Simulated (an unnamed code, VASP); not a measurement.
## One calculation of SiO2, two programs

```
Si O
1.0
     4.97559    0.00000    0.00000
     0.00000    4.97559    0.00000
     0.00000    0.00000    6.90089
Si O
4 8
Direct
  0.80325 0.80325 0.50000
  0.69675 0.30325 0.25000
  0.30325 0.69675 0.75000
  0.19675 0.19675 0.00000
  0.76176 0.11039 0.43204
  0.88961 0.23824 0.06796
  0.11039 0.76176 0.56796
  0.26176 0.38961 0.81796
  0.23824 0.88961 0.93204
  0.73824 0.61039 0.31796
  0.38961 0.26176 0.18204
  0.61039 0.73824 0.68204
```

Alike in both runs: task relaxation of cell and atoms; functional RPBE; dispersion D3(BJ); k mesh 6 × 6 × 4; occupations fermi-dirac, width 0.05 eV; no spin polarisation.

|  | VASP | unnamed code |
| --- | --- | --- |
| version | VASP 6.6.1 | unnamed code |
| potentials or method | VASP PAW PBE potentials, release 64 (Si, O) | unnamed-code PAW |
| plane-wave cutoff (eV) | 600 | 420 |
| valence electrons in the cell | 64 | 64 |

|  | VASP | unnamed code | unnamed code less VASP |
| --- | --- | --- | --- |
| gap on the k mesh at the Fermi level, each at its own relaxed structure (eV) | 5.98 | 5.95 | -0.033 |
| relaxed volume (Å³/atom) | 12.34 | 12.49 | +0.158 |
| relaxed length of the cell vector where the two differ most in proportion (Å) | 6.485 | 6.522 | +0.0375 |

VASP's potentials were made for PBE, not for RPBE.

Noted on the unnamed code's run: the plane-wave basis is chosen anew once the cell has moved, so the energies of steps on either side of that aren't comparable.

How long it took:

- unnamed code: 57 s of wall time on 4 threads of an Arm Neoverse V2, started by `dft run input.yaml --threads 4 --pin off --max-ram 11264MiB --backend cpu --events-out ev --progress --plain --runs-dir out`.

Each run was timed once on a host shared with other jobs, which can slow it. The unnamed code's time covers its whole relaxation, of 12 steps. The unnamed code was a development build.
